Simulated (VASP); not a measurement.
## Cs4Ti: relaxation of cell and atoms with PBE

Crystal: Cs4Ti.

```
Cs Ti
1.0
     7.30455    0.00000    0.00000
    -3.65228    6.32593    0.00000
     0.00000    0.00000    9.61759
Cs Ti
4 1
Direct
  0.33333 0.66667 0.77319
  0.33333 0.66667 0.22681
  0.66667 0.33333 0.22681
  0.66667 0.33333 0.77319
  0.00000 0.00000 0.00000
```

The cell was generated, and may not be a known phase.

| Item | Value |
| --- | --- |
| Program | VASP 6.6.1 |
| Task | relaxation of cell and atoms |
| Functional | PBE |
| Potentials or basis | VASP PAW PBE potentials, release 64 (Cs_sv, Ti_sv) |
| Cutoff | 600 eV |
| k mesh | 6 × 6 × 4 |
| Occupations | gaussian, width 0.1 eV |
| Spin | collinear spin |
| Starting moments | [0.0, 0.0, 0.0, 0.0, 3.05] μB |
| Dipole correction | no |
| Further INCAR settings | ALGO = Normal; EDIFF = 1e-06; IBRION = 2; EDIFFG = -0.01; NSW = 100; ISIF = 3 |

```json
{
 "Relaxed volume": "89.78 Å³/atom",
 "Relaxed cell": "a = 7.337 Å, b = 7.337 Å, c = 9.631 Å, α = 90.00°, β = 90.00°, γ = 120.00°",
 "Space group after relaxing (to 0.1 Å)": "P6/mmm (No. 191)",
 "Energy gained by relaxing": "7.8 meV/atom",
 "Ionic steps": "9",
 "Pressure after relaxing": "0.0 GPa",
 "Largest force after relaxing": "0.005 eV/Å",
 "Net moment": "3.74 μB per cell",
 "Site moments": "Cs +0.02; Ti +2.00 μB",
 "Valence electrons inside the program's atomic spheres": "Cs 6.55; Ti 10.11"
}
```

Forces in eV/Å, atoms in the order of the input:
```
Cs   0.000  0.000 -0.005
Cs   0.000  0.000  0.005
Cs   0.000  0.000  0.005
Cs   0.000  0.000 -0.005
Ti   0.000  0.000  0.000
```

Step by step:
| step | energy change (eV) | largest force (eV/Å) | pressure (GPa) | volume (Å³) |
| --- | --- | --- | --- | --- |
| 1 | 0.0000 | 0.0239 | -0.05 | 444.41 |
| 2 | -0.0008 | 0.0230 | -0.04 | 442.65 |
| 3 | -0.0023 | 0.0201 | -0.03 | 437.40 |
| 4 | -0.0317 | 0.0038 | 0.12 | 427.01 |
| 5 | -0.0355 | 0.0087 | 0.06 | 435.35 |
| 6 | -0.0390 | 0.0071 | 0.19 | 436.75 |
| 7 | -0.0392 | 0.0088 | 0.06 | 437.26 |
| 8 | -0.0405 | 0.0076 | 0.05 | 440.16 |
| 9 | -0.0392 | 0.0048 | -0.01 | 448.92 |

Final structure:
```
Cs Ti
1.0
     7.33651    0.00000    0.00000
    -3.66826    6.35361    0.00000
     0.00000    0.00000    9.63075
Cs Ti
4 1
Direct
  0.33333 0.66667 0.77245
  0.33333 0.66667 0.22755
  0.66667 0.33333 0.22755
  0.66667 0.33333 0.77245
  0.00000 0.00000 0.00000
```

Levels at points of the mesh, in eV from the Fermi level:
Spin up:
```tsv
k point	band 23	band 24	band 25	band 26	band 27	band 28	band 29	band 30
(0.00, 0.00, 0.00)	-0.45	-0.24	-0.24	-0.12	0.10	0.10	0.47	0.47
(0.50, 0.00, 0.00)	-0.51	-0.32	-0.01	0.14	0.14	0.34	0.44	0.72
(0.00, 0.00, 0.50)	-0.45	-0.23	-0.23	0.09	0.09	0.50	0.50	0.92
(0.50, 0.00, 0.50)	-0.46	-0.25	-0.22	-0.10	0.13	0.23	0.44	0.87
```
Spin down:
| k point | band 20 | band 21 | band 22 | band 23 | band 24 | band 25 |
| --- | --- | --- | --- | --- | --- | --- |
| (0.00, 0.00, 0.00) | -10.51 | -1.90 | -0.12 | 0.02 | 0.85 | 0.85 |
| (0.50, 0.00, 0.00) | -10.46 | -1.06 | -0.65 | 0.15 | 0.51 | 0.57 |
| (0.00, 0.00, 0.50) | -10.51 | -1.65 | -0.96 | 1.00 | 1.04 | 1.04 |
| (0.50, 0.00, 0.50) | -10.47 | -1.02 | -0.15 | -0.08 | 0.12 | 0.72 |

Wall time 34 min on 4 MPI ranks on Intel(R) Xeon(R) Platinum 8559C (Emerald Rapids), with other jobs on the host, peak memory 1.2 GiB a rank.

Caveat: spin-orbit coupling is left out, which moves the levels of the heavy elements.
